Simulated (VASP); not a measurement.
# GaP (F-43m) in VASP: single point with PBE

Aim: the single point of GaP with PBE.

Everything below comes from runs of VASP 6.6.1. Logs are shortened: lines on timing, memory, paths and dates and some standing lists are left out, and cuts for length are marked.

## (1) The cell of the first run

Symmetry: F-43m, No. 216, cubic system. Conventional cell: a = 5.505 Å, b = 5.505 Å, c = 5.505 Å, α = 90.00°, β = 90.00°, γ = 90.00°. Ga (site symmetry -43m) has 4 P at 2.38 Å within 3.1 Å. Within 3.1 Å of P (site symmetry -43m) lie 4 Ga at 2.38 Å.

## (2) Single point, PBE

The input, INCAR:

```
SYSTEM = GaP
ALGO = Normal
EDIFF = 1E-6
ENCUT = 500
GGA = PE
GGA_COMPAT = .False.
ISIF = 2
ISMEAR = 0
ISYM = 0
LASPH = .True.
LCHARG = .False.
LREAL = .False.
LWAVE = .False.
NBANDS = 16
NELM = 120
PREC = Accurate
SIGMA = 0.02
```

The input, KPOINTS:

```
k-points
0
Gamma
  8 8 8
  0 0 0
```

The input, POSCAR:

```
GaP
1.0
    0.0000000000      2.7525584771      2.7525584771
    2.7525584771      0.0000000000      2.7525584771
    2.7525584771      2.7525584771      0.0000000000
Ga P
1 1
Direct
    0.0000000000      0.0000000000      0.0000000000
    0.7500000000      0.7500000000      0.7500000000
```

Potentials or basis: VASP PAW PBE potentials, release 64 (Ga_d, P).

The run is started by

```
$ cat potpaw_PBE.64/Ga_d/POTCAR potpaw_PBE.64/P/POTCAR > POTCAR
$ mpirun -np 1 vasp_std > vasp.out
```

OUTCAR:

```text
SYSTEM = GaP
   EDIFF = 1E-6
   ENCUT = 500
   GGA = PE
   ISIF = 2
   ISMEAR = 0
   ISYM = 0
   LASPH = .True.
   LREAL = .False.
   NELM = 120
   PREC = Accurate

 ion  position               nearest neighbor table
   1  0.000  0.000  0.000-   2 2.38   2 2.38   2 2.38   2 2.38
   2  0.750  0.750  0.750-   1 2.38   1 2.38   1 2.38   1 2.38

IMPORTANT INFORMATION: All symmetrisations will be switched off!
NOSYMM: (Re-)initialisation of all symmetry stuff for point group C_1.

----------------------------------------------------------------------------------------

                                     Primitive cell

  volume of cell :      41.7099

  direct lattice vectors                    reciprocal lattice vectors
     0.000000000  2.752558477  2.752558477    -0.181649184  0.181649184  0.181649184
     2.752558477  0.000000000  2.752558477     0.181649184 -0.181649184  0.181649184
     2.752558477  2.752558477  0.000000000     0.181649184  0.181649184 -0.181649184

  length of vectors
     3.892705530  3.892705530  3.892705530     0.314625615  0.314625615  0.314625615

  position of ions in fractional coordinates (direct lattice)
     0.000000000  0.000000000  0.000000000
     0.750000000  0.750000000  0.750000000

  ion indices of the primitive-cell ions
   primitive index   ion index
                 1           1
                 2           2

----------------------------------------------------------------------------------------

 KPOINTS: k-points

Automatic generation of k-mesh.
 Grid dimensions read from file:
 generate k-points for:    8    8    8

 Generating k-lattice:

  Cartesian coordinates                     Fractional coordinates (reciprocal lattice)
    -0.022706148  0.022706148  0.022706148     0.125000000  0.000000000  0.000000000
     0.022706148 -0.022706148  0.022706148     0.000000000  0.125000000  0.000000000
     0.022706148  0.022706148 -0.022706148     0.000000000  0.000000000  0.125000000

  Length of vectors
     0.039328202  0.039328202  0.039328202

  Shift w.r.t. Gamma in fractional coordinates (k-lattice)
     0.000000000  0.000000000  0.000000000

 Subroutine IBZKPT returns following result:
 ===========================================

 Found    260 irreducible k-points:

 Following reciprocal coordinates:
            Coordinates               Weight
  0.000000  0.000000  0.000000      1.000000
  0.125000  0.000000  0.000000      2.000000
[... 40 lines left out ...]
   NELM   =    120;   NELMIN=  2; NELMDL= -5     # of ELM steps
   EDIFF  = 0.1E-05   stopping-criterion for ELM
   LREAL  =      F    real-space projection
   EDIFFG = 0.1E-04   stopping-criterion for IOM
   NSW    =      0    number of steps for IOM
   IBRION =     -1    ionic relax: 0-MD 1-quasi-New 2-CG
   NFREE  =      0    steps in history (QN), initial steepest desc. (CG)
   ISIF   =      2    stress and relaxation
   ISYM   =      0    0-nonsym 1-usesym 2-fastsym
   POTIM  = 0.5000    time-step for ionic-motion
   TEBEG  =    0.0;   TEEND  =   0.0 temperature during run
   PSTRESS=    0.0 pullay stress
   NELECT =      18.0000    total number of electrons
   NUPDOWN=      -1.0000    fix difference up-down
   EMIN   =  10.00;   EMAX   =-10.00  energy-range for DOS
   EFERMI =   0.00;   METHOD = LEGACY
   ISMEAR =     0;   SIGMA  =   0.02  broadening in eV -4-tet -1-fermi 0-gaus
   EFERMI_NEDOS =   21; number of points for ismear=-14 and -15
   IALGO  =     38    algorithm
   IMIX   =      4    mixing-type and parameters
     AMIX     =   0.40;   BMIX     =  1.00
     AMIX_MAG =   1.60;   BMIX_MAG =  1.00
  volume/ion in A,a.u.               =      20.85       140.74
  Fermi-wavevector in a.u.,A,eV,Ry     =   1.237141  2.337857 20.823951  1.530517
  Thomas-Fermi vector in A             =   2.371720
   LORBIT       =      0    0 simple, 1 ext, 2 COOP (PROOUT), +10 PAW based schemes
   GGA     = PE    functional components
   LHFCALC =     F    Hartree Fock is set to
   AEXX    =    0.0000 exact exchange contribution
   IVDW    =     0    specifies the selected vdW correction
   LEPSILON=     F    determine dielectric tensor
   LRPA    =     F    only Hartree local field effects (RPA)
 non-spin polarized calculation
 Gauss-broadening in eV      SIGMA  =   0.02
  energy-cutoff  :      500.00
  volume of cell :       41.71
 maximum number of plane-waves:      1067
   NGX = 15   NGY = 15   NGZ = 15

 number of electron      18.0000010 magnetization

 Free energy of the ion-electron system (eV)
  ---------------------------------------------------
  ext. energy  EPLUGINS =         0.00000000
  ---------------------------------------------------
  free energy    TOTEN  =        -9.12545993 eV

  energy without entropy =       -9.12545993  energy(sigma->0) =       -9.12545993

 E-fermi :   4.5099     XC(G=0):  -9.6974

 val. band max:        4.3517801030   @ k =   0.0000   0.0000   0.0000
 cond. band min:       5.9316015831   @ k =   0.0000   0.0000   0.0000
 fundamental gap:      1.5798214802
 Fermi energy:         4.5099390352

 k-point     1 :       0.0000    0.0000    0.0000
  band No.  band energies     occupation
      1     -10.1519      2.00000
      2     -10.1519      2.00000
      3     -10.1519      2.00000
      4     -10.0610      2.00000
      5     -10.0610      2.00000
      6      -7.9190      2.00000
[... 433 lines left out ...]
      3     -10.1341      2.00000
      4     -10.0673      2.00000
      5     -10.0554      2.00000
      6      -7.2265      2.00000
[... 8 lines left out ...]
     15      14.3342      0.00000
     16      15.3484      0.00000

 [... further k-points ...]

------------------------ aborting loop because EDIFF is reached ----------------------------------------

  FORCE on cell =-STRESS in cart. coord.  units (eV):
  Direction    XX          YY          ZZ          XY          YZ          ZX
  --------------------------------------------------------------------------------------
  -------------------------------------------------------------------------------------
  Total       -0.0099001     -0.0098970     -0.0098981      0.0000366      0.0000246      0.0000140
  in kB       -0.3802876     -0.3801670     -0.3802097      0.0014059      0.0009451      0.0005389
  external PRESSURE =      -0.3802214 kB  Pullay stress =       0.0000000 kB

 VOLUME and BASIS-vectors are now :
 -----------------------------------------------------------------------------
  energy-cutoff  :      500.00
  volume of cell :       41.71
      direct lattice vectors                 reciprocal lattice vectors
     0.000000000  2.752558477  2.752558477    -0.181649184  0.181649184  0.181649184
     2.752558477  0.000000000  2.752558477     0.181649184 -0.181649184  0.181649184
     2.752558477  2.752558477  0.000000000     0.181649184  0.181649184 -0.181649184

 POSITION                                       TOTAL-FORCE (eV/Angst)
 -----------------------------------------------------------------------------------
      0.00000      0.00000      0.00000        -0.000000      0.000003     -0.000000
      4.12884      4.12884      4.12884         0.000000     -0.000003      0.000000
 -----------------------------------------------------------------------------------
    total drift:                               -0.000001      0.000006     -0.000001

  FREE ENERGIE OF THE ION-ELECTRON SYSTEM (eV)
  ---------------------------------------------------
  free  energy   TOTEN  =        -9.1254599253 eV

  energy  without entropy=       -9.1254599253  energy(sigma->0) =       -9.12545993
```

stdout:

```text
POSCAR found type information on POSCAR GaP
 POSCAR found :  2 types and       2 ions
 scaLAPACK will be used
 LDA part: xc-table for (Slater+PW92), standard interpolation
 POSCAR, INCAR and KPOINTS ok, starting setup
 FFT: planning ... GRIDC
 FFT: planning ... GRID_SOFT
 FFT: planning ... GRID
 WAVECAR not read
 entering main loop
```

Wall time 62 s (1 thread of Intel Xeon (Emerald Rapids), shared host); peak memory 0.28 GiB.

Results:

```yaml
Free_energy: -9.1255 eV
Pressure: 0.0 GPa
Band_gap_on_the_k_mesh: 1.58 eV
```

Levels at points of the mesh, in eV from the valence-band top:
```
           k point  band 5  band 6  band 7  band 8  band 9  band 10  band 11  band 12  band 13  band 14
(0.00, 0.00, 0.00)  -14.41  -12.27    0.00    0.00    0.00     1.58     3.90     3.90     3.90     8.68
(0.50, 0.00, 0.00)  -14.41  -10.30   -6.46   -1.07   -1.07     1.58     4.73     4.73     8.23    10.68
(0.00, 0.50, 0.00)  -14.41  -10.30   -6.46   -1.07   -1.07     1.58     4.73     4.73     8.23    10.68
(0.00, 0.00, 0.50)  -14.41  -10.30   -6.46   -1.07   -1.07     1.58     4.73     4.73     8.23    10.68
(0.50, 0.50, 0.50)  -14.41  -10.30   -6.46   -1.07   -1.07     1.58     4.73     4.73     8.23    10.68
(0.50, 0.50, 0.00)  -14.39   -9.44   -6.61   -2.58   -2.58     1.72     1.85    10.37    10.37    10.93
(0.00, 0.50, 0.50)  -14.39   -9.44   -6.61   -2.58   -2.58     1.72     1.85    10.37    10.37    10.93
(0.50, 0.00, 0.50)  -14.39   -9.44   -6.61   -2.58   -2.58     1.72     1.85    10.37    10.37    10.93
```

A k mesh can miss the band edges.
